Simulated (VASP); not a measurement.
Set up this calculation in VASP 6.6.1, as the native input.

- Task: relaxation of cell and atoms
- Functional: PBE
- Potentials or basis: VASP PAW PBE potentials, release 64 (Sn_d, Br)
- Cutoff: 500 eV
- k mesh: 5 × 5 × 3
- Occupations: gaussian, width 0.2 eV
- Spin: no spin polarisation
- Dipole correction: no
- Further INCAR settings: ALGO = Normal; EDIFF = 1e-07; IBRION = 2; EDIFFG = -0.08; NSW = 36; ISIF = 3

The structure of SnBr3 lies in POSCAR:

```
SnBr3
1.0
    4.0565440200      0.0000000000      0.0000000000
    0.0000000000      4.0565440200      0.0000000000
    0.0000000000      0.0000000000      7.8337842500
Sn Br
1 3
Direct
    0.0000000000      0.0000000000      0.0000000000
    0.5000000000      0.5000000000      0.2365449100
    0.5000000000      0.5000000000      0.7634550900
    0.0000000000      0.0000000000      0.5000000000
```

The cell was generated, and may not be a known phase.

One way to write it, as run:

INCAR

```
SYSTEM = SnBr3
PREC     = Accurate       ! precision mode
ENCUT    = 500            ! plane-wave cutoff, eV
EDIFF    = 1E-7           ! SCF threshold, eV
ISMEAR   = 0              ! smearing method
SIGMA    = 0.2            ! smearing width, eV
LREAL    = .FALSE.        ! projectors in reciprocal space
LASPH    = .TRUE.         ! aspherical terms in the spheres
NELM     = 120            ! most SCF steps
ALGO     = Normal         ! electronic algorithm
ISIF     = 3              ! what is computed and relaxed
LWAVE    = .FALSE.        ! write WAVECAR
LCHARG   = .FALSE.        ! write CHGCAR
GGA      = PE             ! functional
IBRION   = 2              ! ionic algorithm
NSW      = 36             ! ionic steps
EDIFFG   = -0.08          ! ionic threshold
GGA_COMPAT= .FALSE.      
NELMIN   = 4
```

KPOINTS

```
regular mesh
0
G
  5 5 3
  0 0 0
```

Potentials or basis: VASP PAW PBE potentials, release 64 (Sn_d, Br).

The run is started by

```bash
$ cat potpaw_PBE.64/Sn_d/POTCAR potpaw_PBE.64/Br/POTCAR > POTCAR
$ mpirun -np 1 vasp_std > vasp.out
```

Results of the run:

| Quantity | Value |
| --- | --- |
| Relaxed volume | 32.45 Å³/atom |
| Relaxed cell | a = 3.646 Å, b = 3.646 Å, c = 9.762 Å, α = 90.00°, β = 90.00°, γ = 90.00° |
| Space group after relaxing (to 0.1 Å) | P4/mmm (No. 123) |
| Energy gained by relaxing | 138.5 meV/atom |
| Ionic steps | 20 |
| Pressure after relaxing | -0.2 GPa |
| Largest force after relaxing | 0.043 eV/Å |
| Band gap on the k mesh | zero (an odd number of electrons rules out a gap without spin polarisation) |

Caveat: a cell axis changed by over 15 % at a fixed basis, so the end point is rough; spin-orbit coupling is left out, which moves the levels of the heavy elements; this functional lacks dispersion, which binds layers or chains, so the pressure and a relaxed spacing across them are unreliable; an odd number of electrons without spin polarisation forces a metal; a magnetic or distorted state may lie lower; the relaxation stopped at a loose force limit of 0.08 eV/Å, so its end isn't a converged minimum.

Wall time 10 min on 1 thread of Intel Xeon 8481C, on a shared host, peak memory 0.24 GiB.
